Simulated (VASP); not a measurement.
# Zn5Sn7Ru4 (P1) in VASP: single point with PBEsol

Aim: the single point of Zn5Sn7Ru4 with PBEsol.

Program: VASP 6.6.1. These are calculated values, not measurements. Logs are shortened: lines on timing, memory, paths and dates and some standing lists are left out, and cuts for length are marked.

**1. The cell of the first run**

The typed cell holds 16 atoms: a = 6.775 Å, b = 6.630 Å, c = 6.807 Å, α = 100.93°, β = 87.00°, γ = 85.34°.

**2. Single point, PBEsol**

Input file INCAR:

```
SYSTEM = Zn5Sn7Ru4
ALGO = Fast
EDIFF = 1E-6
ENCUT = 520
GGA = PS
ISIF = 2
ISMEAR = 0
ISYM = 0
LASPH = .TRUE.
LCHARG = .FALSE.
LREAL = Auto
LWAVE = .FALSE.
NBANDS = 121
NELM = 100
PREC = Accurate
SIGMA = 0.1
```

Input file KPOINTS:

```
k-points
0
G
  3 3 3
  0 0 0
```

Input file POSCAR:

```
Zn5Sn7Ru4
1.0
    6.7655998672      0.2951465952      0.1961783949
    0.2694007260      6.5940604541     -0.6299357488
    0.1893760862     -0.6585157071      6.7720526957
Zn Ru Sn
5 4 7
Direct
    0.0269755182      0.0662384875      0.0443673342
    0.2075263865      0.7740635189      0.1769772212
    0.4277723970      0.4093522933      0.5719565676
    0.4996277708      0.6513918404      0.3348439357
    0.7886445971      0.2137188227      0.8249412431
    0.5397174343      0.5650341944      0.9398899009
    0.7112682094      0.2804731448      0.2652252226
    0.1062010887      0.5254773405      0.4283303957
    0.1955048398      0.2355785325      0.7731888210
    0.6368461774      0.9252169709      0.0671348776
    0.9250365069      0.5222671792      0.0727690268
    0.0302217371      0.1313252579      0.4417342653
    0.3491892464      0.3073173325      0.1225994670
    0.5598051598      0.0263149303      0.5616742269
    0.2293560522      0.7823677770      0.7498006388
    0.7707480701      0.5949177330      0.6219283793
```

Potentials or basis: VASP PAW PBE potentials, release 64 (Zn, Ru_pv, Sn_d).

Launch:

```
$ cat potpaw_PBE.64/Zn/POTCAR potpaw_PBE.64/Ru_pv/POTCAR potpaw_PBE.64/Sn_d/POTCAR > POTCAR
$ mpirun -np 1 vasp_std > vasp.out
```

OUTCAR:

```text
SYSTEM = Zn5Sn7Ru4
   EDIFF = 1E-6
   ENCUT = 520
   GGA = PS
   ISIF = 2
   ISMEAR = 0
   ISYM = 0
   LASPH = .TRUE.
   LREAL = Auto
   NELM = 100
   PREC = Accurate

 ion  position               nearest neighbor table
   1  0.027  0.066  0.044-   5 2.52   2 2.54   9 2.60  12 2.66   7 2.69  15 2.70  13 2.82  10 2.88
                            11 3.01
   2  0.208  0.774  0.177-   4 2.45   1 2.54  11 2.68   8 2.69   6 2.80  12 2.83  15 2.91  13 3.11
                            10 3.25
   3  0.428  0.409  0.572-   9 2.52   4 2.54   8 2.56  14 2.61   6 2.69   7 2.72  16 2.72  15 2.75
                            13 3.09
   4  0.500  0.651  0.335-   2 2.45   3 2.54   6 2.63   7 2.69  14 2.74  13 2.76  16 2.81   8 2.93
                            10 2.97  15 3.22  11 3.27
   5  0.789  0.214  0.825-   1 2.52  14 2.63  11 2.65   6 2.72   9 2.78  12 2.94   7 2.96  10 2.96
                            16 3.10
   6  0.540  0.565  0.940-  10 2.53   4 2.63  16 2.65  13 2.67   3 2.69   5 2.72   2 2.80  11 2.82
                            15 2.94   7 3.36
   7  0.711  0.280  0.265-  10 2.58   1 2.69  13 2.69   4 2.69  11 2.71   3 2.72  12 2.73  16 2.95
                             5 2.96  14 3.05   6 3.36
   8  0.106  0.525  0.428-  16 2.53   3 2.56   2 2.69  13 2.69  15 2.72  12 2.72  11 2.77   4 2.93
                             9 3.35
   9  0.196  0.236  0.773-   3 2.52  12 2.57   1 2.60  13 2.62   5 2.78  14 2.90  11 2.95  15 2.97
                             8 3.35
  10  0.637  0.925  0.067-   6 2.53   7 2.58   1 2.88   5 2.96   4 2.97  13 3.02  11 3.19   2 3.25
                            14 3.31  16 3.42  15 3.67  14 3.68
  11  0.925  0.522  0.073-   5 2.65   2 2.68   7 2.71   8 2.77   6 2.82   9 2.95   1 3.01  13 3.17
                            10 3.19   4 3.27  16 3.40  15 3.69  16 3.76
  12  0.030  0.131  0.442-   9 2.57   1 2.66   8 2.72   7 2.73   2 2.83   5 2.94  16 3.39  14 3.41
                            13 3.41  15 3.63
  13  0.349  0.307  0.123-   9 2.62   6 2.67   7 2.69   8 2.69   4 2.76   1 2.82  10 3.02   3 3.09
                             2 3.11  11 3.17  12 3.41
  14  0.560  0.026  0.562-   3 2.61   5 2.63   4 2.74   9 2.90   7 3.05  16 3.20  15 3.22  10 3.31
                            12 3.41  10 3.68
  15  0.229  0.782  0.750-   1 2.70   8 2.72   3 2.75   2 2.91   6 2.94   9 2.97  14 3.22   4 3.22
                            16 3.53  12 3.63  10 3.67  11 3.69
  16  0.771  0.595  0.622-   8 2.53   6 2.65   3 2.72   4 2.81   7 2.95   5 3.10  14 3.20  12 3.39
                            11 3.40  10 3.42  15 3.53  11 3.76

IMPORTANT INFORMATION: All symmetrisations will be switched off!
NOSYMM: (Re-)initialisation of all symmetry stuff for point group C_1.

----------------------------------------------------------------------------------------

                                     Primitive cell

  volume of cell :     298.4601

[... 119 lines left out ...]
   EFERMI =   0.00;   METHOD = LEGACY
   ISMEAR =     0;   SIGMA  =   0.10  broadening in eV -4-tet -1-fermi 0-gaus
   EFERMI_NEDOS =   21; number of points for ismear=-14 and -15
   IALGO  =     68    algorithm
   IMIX   =      4    mixing-type and parameters
     AMIX     =   0.40;   BMIX     =  1.00
     AMIX_MAG =   1.60;   BMIX_MAG =  1.00
  volume/ion in A,a.u.               =      18.65       125.88
  Fermi-wavevector in a.u.,A,eV,Ry     =   1.465269  2.768957 29.211885  2.147013
  Thomas-Fermi vector in A             =   2.581146
   LORBIT       =      0    0 simple, 1 ext, 2 COOP (PROOUT), +10 PAW based schemes
   GGA     = PS    functional components
   LHFCALC =     F    Hartree Fock is set to
   AEXX    =    0.0000 exact exchange contribution
   IVDW    =     0    specifies the selected vdW correction
   LEPSILON=     F    determine dielectric tensor
   LRPA    =     F    only Hartree local field effects (RPA)
 non-spin polarized calculation
 RMM-DIIS sequential band-by-band and
 Gauss-broadening in eV      SIGMA  =   0.10
  energy-cutoff  :      520.00
  volume of cell :      298.46
 maximum number of plane-waves:      8067
 NGX is ok and might be reduce to    50

 number of electron     214.0000056 magnetization

 Free energy of the ion-electron system (eV)
  ---------------------------------------------------
  ext. energy  EPLUGINS =         0.00000000
  ---------------------------------------------------
  free energy    TOTEN  =       -77.73048064 eV

  energy without entropy =      -77.70329906  energy(sigma->0) =      -77.71688985

 E-fermi :   7.9538     XC(G=0): -11.7655

 val. band max:        7.9261197866   @ k =   0.3333   0.3333   0.3333
 cond. band min:       7.9551385101   @ k =  -0.3333   0.3333   0.0000
 fundamental gap:      0.0290187236
 Fermi energy:         7.9537689282

 k-point     1 :       0.0000    0.0000    0.0000
  band No.  band energies     occupation
      1     -34.2570      2.00000
      2     -34.2320      2.00000
      3     -34.1436      2.00000
      4     -34.1168      2.00000
      5     -34.0771      2.00000
      6     -34.0729      2.00000
[... 1697 lines left out ...]
    118      10.8567      0.00000
    119      11.1229      0.00000
 [bands above 119 left out]

------------------------ aborting loop because EDIFF is reached ----------------------------------------

  FORCE on cell =-STRESS in cart. coord.  units (eV):
  Direction    XX          YY          ZZ          XY          YZ          ZX
  --------------------------------------------------------------------------------------
  -------------------------------------------------------------------------------------
  Total        0.2711652      0.1693662      0.2505043     -0.0116148      0.0131652      0.1486901
  in kB        1.4556545      0.9091826      1.3447438     -0.0623497      0.0706728      0.7981904
  external PRESSURE =       1.2365270 kB  Pullay stress =       0.0000000 kB

 VOLUME and BASIS-vectors are now :
 -----------------------------------------------------------------------------
  energy-cutoff  :      520.00
  volume of cell :      298.46
      direct lattice vectors                 reciprocal lattice vectors
     6.765599867  0.295146595  0.196178395     0.148229211 -0.006512397 -0.004778401
     0.269400726  6.594060454 -0.629935749    -0.007129713  0.153386836  0.015114743
     0.189376086 -0.658515707  6.772052696    -0.004957231  0.014456687  0.149210111

 POSITION                                       TOTAL-FORCE (eV/Angst)
 -----------------------------------------------------------------------------------
      0.20875      0.41553      0.26402        -0.006102      0.000115     -0.007702
      1.64609      5.04893      0.75160        -0.019871      0.009998      0.002652
      3.11273      2.44891      3.69937        -0.004216     -0.014376     -0.000582
      3.61918      4.22228      1.95526         0.009680      0.009544      0.016504
      5.54945      1.09880      5.60663        -0.014202     -0.007924     -0.005154
      3.98173      3.26623      6.11493         0.005548     -0.010404     -0.006225
[... 8 lines left out ...]
      1.90450      4.73292      4.62984         0.023101      0.038096     -0.010672
      5.49262      3.74086      3.98818         0.018553      0.007780     -0.009181
 -----------------------------------------------------------------------------------
    total drift:                                0.022318      0.016490      0.002059

  FREE ENERGIE OF THE ION-ELECTRON SYSTEM (eV)
  ---------------------------------------------------
  free  energy   TOTEN  =       -77.7304806368 eV

  energy  without entropy=      -77.7032990597  energy(sigma->0) =      -77.71688985
```

OSZICAR:

```text
N       E                     dE             d eps       ncg     rms          rms(c)
DAV:   1     0.336977418474E+04    0.33698E+04   -0.95382E+04  3468   0.284E+03
DAV:   2     0.587664203483E+03   -0.27821E+04   -0.27321E+04  3388   0.894E+02
DAV:   3    -0.209651509062E+02   -0.60863E+03   -0.58891E+03  3407   0.321E+02
DAV:   4    -0.787692642704E+02   -0.57804E+02   -0.55336E+02  3831   0.988E+01
DAV:   5    -0.811196799578E+02   -0.23504E+01   -0.23219E+01  3800   0.194E+01    0.200E+01
RMM:   6    -0.782502186190E+02    0.28695E+01   -0.12490E+01  3969   0.144E+01    0.113E+01
RMM:   7    -0.782202119482E+02    0.30007E-01   -0.37263E+00  3985   0.758E+00    0.596E+00
RMM:   8    -0.779025035924E+02    0.31771E+00   -0.16959E+00  4336   0.384E+00    0.368E+00
RMM:   9    -0.777435824588E+02    0.15892E+00   -0.42437E-01  4712   0.217E+00    0.135E+00
RMM:  10    -0.777386014648E+02    0.49810E-02   -0.14925E-01  5444   0.974E-01    0.922E-01
RMM:  11    -0.777317826751E+02    0.68188E-02   -0.43053E-02  4557   0.580E-01    0.479E-01
RMM:  12    -0.777302518038E+02    0.15309E-02   -0.17670E-02  4901   0.384E-01    0.192E-01
RMM:  13    -0.777304304807E+02   -0.17868E-03   -0.67016E-03  5285   0.208E-01    0.135E-01
RMM:  14    -0.777305131479E+02   -0.82667E-04   -0.19862E-03  5969   0.991E-02    0.969E-02
RMM:  15    -0.777304728286E+02    0.40319E-04   -0.37113E-04  4811   0.549E-02    0.342E-02
RMM:  16    -0.777304805324E+02   -0.77037E-05   -0.12986E-04  5068   0.284E-02    0.107E-02
RMM:  17    -0.777304807359E+02   -0.20358E-06   -0.25465E-05  4480   0.136E-02    0.451E-03
RMM:  18    -0.777304806368E+02    0.99109E-07   -0.51321E-06  3861   0.726E-03
   1 F= -.77730481E+02 E0= -.77716890E+02  d E =-.271816E-01
```

Wall time 27 min (1 thread of Oxide Virtual Turin-like, shared host); peak memory 0.52 GiB.

Results:

- Free energy: -77.7305 eV
- Pressure: 0.1 GPa
- Largest force: 0.046 eV/Å
- Band gap on the k mesh: zero (bands 107 and 108 overlap by 0.25 eV)

Forces in eV/Å, atoms in the order of the input:
```
Zn  -0.006  0.000 -0.008
Zn  -0.020  0.010  0.003
Zn  -0.004 -0.014 -0.001
Zn   0.010  0.010  0.017
Zn  -0.014 -0.008 -0.005
Ru   0.006 -0.010 -0.006
Ru   0.013  0.009  0.011
Ru  -0.001 -0.008 -0.010
Ru  -0.004 -0.003  0.012
Sn   0.000 -0.015 -0.020
Sn   0.017 -0.001 -0.003
Sn   0.000 -0.012  0.017
Sn  -0.018 -0.003 -0.018
Sn  -0.020 -0.001  0.031
Sn   0.023  0.038 -0.011
Sn   0.019  0.008 -0.009
```

Levels at points of the mesh, in eV from the Fermi level:
```tsv
k point	band 105	band 106	band 107	band 108	band 109	band 110
(0.00, 0.00, 0.00)	-0.63	-0.54	-0.12	-0.07	0.22	0.34
```

Caveat: the PAW data sets were made with another functional, which shifts forces and pressure a little; spin-orbit coupling is left out, which moves the levels of the heavy elements.

The gap in the log of VASP goes by the Fermi energy; the results here count the filled bands.